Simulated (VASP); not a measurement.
Runs of VASP 6.6.1 on InAs. The structure is that of space group F-43m (No. 216), or close to it. The cells are those of the table. 

```tsv
task	cell	smearing	gap on the mesh (eV)	pressure (GPa)
relaxation of cell and atoms	relaxed to 3 GPa from a = 4.156 Å, angles 60.0°, 2 atoms	gaussian 0.01 eV	none	3.0
single point	a = 4.017 Å, angles 60.0°, 2 atoms	gaussian 0.02 eV	(b)	18.9
single point	a = 4.304 Å, angles 60.0°, 2 atoms	gaussian 0.1 eV	none	0.1
single point	a = 3.960 Å, angles 60.0°, 2 atoms	gaussian 0.02 eV	0.87	(a)
relaxation of cell and atoms	relaxed to 18.75 GPa from a = 4.017 Å, angles 60.0°, 2 atoms	gaussian 0.02 eV	0.65	18.8
```

Alike in all rows: level PBEsol; potentials or basis VASP PAW PBE potentials, release 64 (In_d, As); no spin polarisation; k mesh 10 × 10 × 10; cutoff (eV) 500.

Problem. Fill in the values left out.

Solution. (a) 25.2; (b) 0.66.

Caveats: the PAW data sets were made with another functional, which shifts forces and pressure a little; spin-orbit coupling is left out, which moves the levels of the heavy elements; semilocal functionals underestimate gaps, and a narrow one can read as zero (at least some runs); the cell is relaxed towards a set pressure, so the run minimises the enthalpy, not the energy (at least some runs); the cell stands under pressure (at least some runs).

A k mesh can miss the band edges, and the runs leave out spin-orbit coupling on As, In.

A gap of «none» marks levels without a gap at the run's occupations.

Wall-clock times with 2 atoms in the input: PBEsol single point (3 runs), 31 to 38 s each; PBEsol cell relaxation (2 runs), 69 to 70 s each. They ran on one MPI rank of Intel Xeon 8481C. Launch command: `mpirun -np 1 vasp_std > vasp.out`. This isn't a like-for-like benchmark. The hosts were shared, so the times are rough.
